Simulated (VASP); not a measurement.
# Ag: single point with PBE

Ag, a slab with vacuum:

```xyz
1
Lattice="2.7971 0.0000 0.0000 -1.3986 2.4224 0.0000 0.0000 0.0000 16.0000" Properties=species:S:1:pos:R:3 pbc="T T T"
Ag    0.0000    0.0000    8.0000
```

```json
{
  "Program": "VASP 6.6.1",
  "Task": "single point",
  "Functional": "PBE",
  "Potentials or basis": "VASP PAW PBE potentials, release 64 (Ag)",
  "Cutoff": "400 eV",
  "k mesh": "12 × 12 × 1",
  "Occupations": "fermi-dirac, width 0.05 eV",
  "Spin": "no spin polarisation",
  "Dipole correction": "yes",
  "Electric field (eV/Å)": "-0.3 eV/Å",
  "Further INCAR settings": "ALGO = Normal; EDIFF = 1e-06; NBANDS = 12; NELMDL = -8; EFIELD = -0.3"
}
```

```yaml
Band_gap_on_the_k_mesh: zero (an odd number of electrons rules out a gap without spin polarisation)
```

Levels at points of the mesh, in eV from the Fermi level:
```
           k point  band 3  band 4  band 5  band 6  band 7  band 8  band 9  band 10
(0.00, 0.00, 0.00)   -4.18   -3.31   -2.86   -2.86    0.91    3.50    4.92     5.49
(0.50, 0.00, 0.00)   -3.19   -3.12   -2.20    1.97    5.01    7.13    9.16     9.92
```

Wall time 19 s on 1 thread of Intel(R) Xeon(R) Processor (Emerald Rapids), with other jobs on the host, peak memory 0.18 GiB.
